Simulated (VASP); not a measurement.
Here is a VASP 6.6.1 calculation.

Contents of INCAR:

```
PREC = Accurate
ENCUT = 520
EDIFF = 1E-6
ISMEAR = -1
SIGMA = 0.02
LREAL = False
LASPH = True
NELM = 100
ALGO = Normal
ISIF = 2
LWAVE = False
LCHARG = False
GGA = PE
NBANDS = 26
```

The input KPOINTS:

```
Automatic mesh
0
Gamma
  8 8 8
```

The input POSCAR:

```
Cd2SeO
1.0
    1.8577550465      1.0725753762      6.1006084592
   -1.8577550465      1.0725753762      6.1006084592
    0.0000000000     -2.1451507524      6.1006084592
O Se Cd
1 1 2
Direct
    1.0000000000      0.0000000000      0.0000000000
    0.5000000000      0.5000000000      0.5000000000
    0.2644111530      0.2644111530      0.2644111530
    0.7355888470      0.7355888470      0.7355888470
```

Potentials or basis: VASP PAW PBE potentials, release 64 (O, Se, Cd).

Command:

```console
$ cat potpaw_PBE.64/O/POTCAR potpaw_PBE.64/Se/POTCAR potpaw_PBE.64/Cd/POTCAR > POTCAR
$ mpirun -np 1 vasp_std > vasp.out
```

**Question.** What does it give for the pressure?

**Answer.** 0.6 GPa.

**Question.** What does it give for the band gap on the k mesh?

**Answer.** Zero (bands 18 and 19 overlap by 0.24 eV).

Forces on the atoms (eV/Å):
```
O    0.000  0.000  0.000
Se   0.000  0.000  0.000
Cd   0.000  0.000 -0.007
Cd   0.000  0.000  0.007
```

Caveat: semilocal functionals underestimate gaps, and a narrow one can read as zero.

The PBE single point behind this (4 atoms in its input) took 3.3 min of wall time on one MPI rank of Intel Xeon Platinum 8259CL (Skylake/Cascade Lake). The host was shared, so the time is rough.
